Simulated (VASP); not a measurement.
Input of a VASP 6.6.1 run:

Contents of INCAR:

```
SYSTEM = TaF3
ALGO = Normal ; EDIFF = 1E-7
EDIFFG = -0.01 ; ENCUT = 700
GGA = PE ; GGA_COMPAT = .FALSE.
IBRION = 2 ; ISIF = 3
ISMEAR = -1 ; LASPH = .TRUE.
LCHARG = .FALSE. ; LDAU = .TRUE.
LDAUJ = 0 0 ; LDAUL = 2 -1
LDAUPRINT = 1 ; LDAUTYPE = 2
LDAUU = 4 0 ; LMAXMIX = 4
LREAL = .FALSE. ; LWAVE = .FALSE.
NELM = 200 ; NELMIN = 4
NSW = 60 ; PREC = Accurate
SIGMA = 0.05
```

File KPOINTS:

```
k-points
0
G
  7 7 7
  0 0 0
```

POSCAR

```
TaF3
1.0
    3.9012000000      0.0000000000      0.0000000000
    0.0000000000      3.9012000000      0.0000000000
    0.0000000000      0.0000000000      3.9012000000
Ta F
1 3
Direct
    0.0000000000      0.0000000000      0.0000000000
    0.0000000000      0.0000000000      0.5000000000
    0.0000000000      0.5000000000      0.0000000000
    0.5000000000      0.0000000000      0.0000000000
```

Potentials or basis: VASP PAW PBE potentials, release 64 (Ta_sv_GW, F).

Command:

```sh
$ cat potpaw_PBE.64/Ta_sv_GW/POTCAR potpaw_PBE.64/F/POTCAR > POTCAR
$ mpirun -np 1 vasp_std > vasp.out
```

Problem. What does it give for the space group after relaxing (to 0.1 Å)?

Solution. Pm-3m (No. 221).

Problem. What does it give for the relaxed cell?

Solution. a = 4.166 Å, b = 4.166 Å, c = 4.166 Å, α = 90.00°, β = 90.00°, γ = 90.00°.

Problem. Predict the band gap on the k mesh.

Solution. Zero (bands 17 and 18 overlap by 1.95 eV).

Eigenvalues of the final occupation matrices:
```
    site  spin  trace               eigenvalues
site 1 d     1   1.09  0.12 0.12 0.28 0.28 0.28
site 1 d     2   1.09  0.12 0.12 0.28 0.28 0.28
```

Caveat: spin-orbit coupling is left out, which moves the levels of the heavy elements; U without spin polarisation on a metal has little footing. PBE usually gives volumes a little too large and moduli too small.

Run time: the PBE+U cell relaxation behind this (4 atoms in its input) took 2.3 min of wall time on one MPI rank of Intel Xeon Platinum 8488C (Sapphire Rapids). The host was shared with other jobs.
